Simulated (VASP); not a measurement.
Set up this calculation in VASP 6.6.1, as the native input.

```
Task                   : single point
Functional             : PBE
Potentials or basis    : VASP PAW PBE potentials, release 64 (O, Co, Pd)
Cutoff                 : 520 eV
k mesh                 : 12 × 12 × 1
Occupations            : gaussian, width 0.1 eV
Spin                   : no spin polarisation
Hubbard terms          : Co d U = 3.32 eV
Dipole correction      : yes
Further INCAR settings : ALGO = Normal; EDIFF = 1e-06; NBANDS = 41
```

The structure of CoPdO2 lies in POSCAR:

```
CoPdO2
1.0
    2.8661014887      0.0000000000      0.0000000000
   -1.4330507444      2.4821166991      0.0000000000
    0.0000000000      0.0000000000     24.8863243027
O Co Pd
4 2 2
Direct
    0.0000000000      0.0000000000      0.3013703393
    0.6666666667      0.3333333333      0.3792999716
    0.6666666667      0.3333333333      0.5402333428
    0.3333333333      0.6666666667      0.6181629751
    0.3333333333      0.6666666667      0.3403351555
    0.0000000000      0.0000000000      0.5791981589
    0.6666666667      0.3333333333      0.4597666572
    0.3333333333      0.6666666667      0.6986296607
```

One way to write it, as run:

INCAR

```
SYSTEM = CoPdO2
ALGO     = Normal         ! electronic algorithm
DIPOL    = 0.5 0.5 0.490
EDIFF    = 1E-6           ! SCF threshold, eV
ENCUT    = 520            ! plane-wave cutoff, eV
GGA      = PE             ! functional
IDIPOL   = 3            
ISIF     = 2              ! what is computed and relaxed
ISMEAR   = 0              ! smearing method
LASPH    = .TRUE.         ! aspherical terms in the spheres
LCHARG   = .TRUE.         ! write CHGCAR
LDAU     = .TRUE.         ! DFT+U
LDAUJ    = 0 0 0        
LDAUL    = -1 2 -1        ! shell
LDAUPRINT= 1            
LDAUTYPE = 2            
LDAUU    = 0 3.32 0       ! U, eV
LDIPOL   = .TRUE.       
LELF     = .TRUE.         ! ELF
LMAXMIX  = 4              ! l up to which the mixer works
LREAL    = .FALSE.        ! projectors in reciprocal space
LVACPOTAV= .TRUE.       
LVHAR    = .TRUE.       
LWAVE    = .FALSE.        ! write WAVECAR
NBANDS   = 41             ! bands
NELM     = 150            ! most SCF steps
PREC     = Accurate       ! precision mode
SIGMA    = 0.1            ! smearing width, eV
```

KPOINTS

```
k-points
0
G
  12 12 1
  0 0 0
```

Potentials or basis: VASP PAW PBE potentials, release 64 (O, Co, Pd).

Command:

```sh
$ cat potpaw_PBE.64/O/POTCAR potpaw_PBE.64/Co/POTCAR potpaw_PBE.64/Pd/POTCAR > POTCAR
$ mpirun -np 1 vasp_std > vasp.out
```

It gave:

```
Largest force          : 1.473 eV/Å
Band gap on the k mesh : zero (bands 31 and 32 overlap by 0.38 eV)
```

Caveat: the run has no spin polarisation; U without spin polarisation on a metal has little footing.

It took 8.6 min on 1 thread of AMD EPYC 9R45 96-Core Processor (Zen 5) (shared host), peak memory 0.36 GiB.
